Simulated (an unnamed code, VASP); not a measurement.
## Re in VASP and in the unnamed code

```
CELL_PARAMETERS angstrom
2.77482 0.00000 0.00000
-1.38741 2.40307 0.00000
0.00000 0.00000 4.84300
ATOMIC_POSITIONS crystal
Re 0.33333 0.66667 0.25000
Re 0.66667 0.33333 0.75000
```

Alike in both runs: task single point; functional PBE; k mesh 18 × 18 × 10; occupations gaussian, width 0.15 eV; no spin polarisation.

|  | VASP | unnamed code |
| --- | --- | --- |
| version | VASP 6.6.1 | unnamed code |
| potentials or method | VASP PAW PBE potentials, release 64 (Re) | scalar-relativistic, plane waves, PAW |
| plane-wave cutoff (eV) | 520 | 420 |
| valence electrons in the cell | 14 | 30 |

The unnamed code gave:

| Property | Result |
| --- | --- |
| gap on the k mesh at the Fermi level (eV) | none |
| pressure (GPa) | -21.7 |
| traceless stress, the component that is largest in VASP (GPa) | -18.21 |

Which values does VASP return?

gap on the k mesh at the Fermi level (eV): none; pressure (GPa): -22.4; traceless stress, the component that is largest in VASP (GPa): -18.02.

A gap of «none» marks a metal or a gap that the smearing closes. VASP's potentials hold 14 valence electrons a cell and the unnamed code's 30, so a difference there can come from the potentials and not from the codes.

Spin-orbit coupling is off throughout.

Cost of the runs:

|  | VASP | unnamed code |
| --- | --- | --- |
| wall time | not given | 15 s |
| run on | 1 core | 1 thread |
| processor | Intel Xeon Platinum 8259CL (Skylake/Cascade Lake) | Arm Neoverse N1 |
| launch command | `mpirun -np 1 vasp_std > vasp.out` | `dft run input.yaml --threads 1 --pin off --max-ram 2048MiB --backend cpu --events-out ev --progress --plain --runs-dir out` |

Each time is that of a single run on a host shared with other jobs, which can slow it. A run may also have computed things that aren't shown. The unnamed code was a development build.
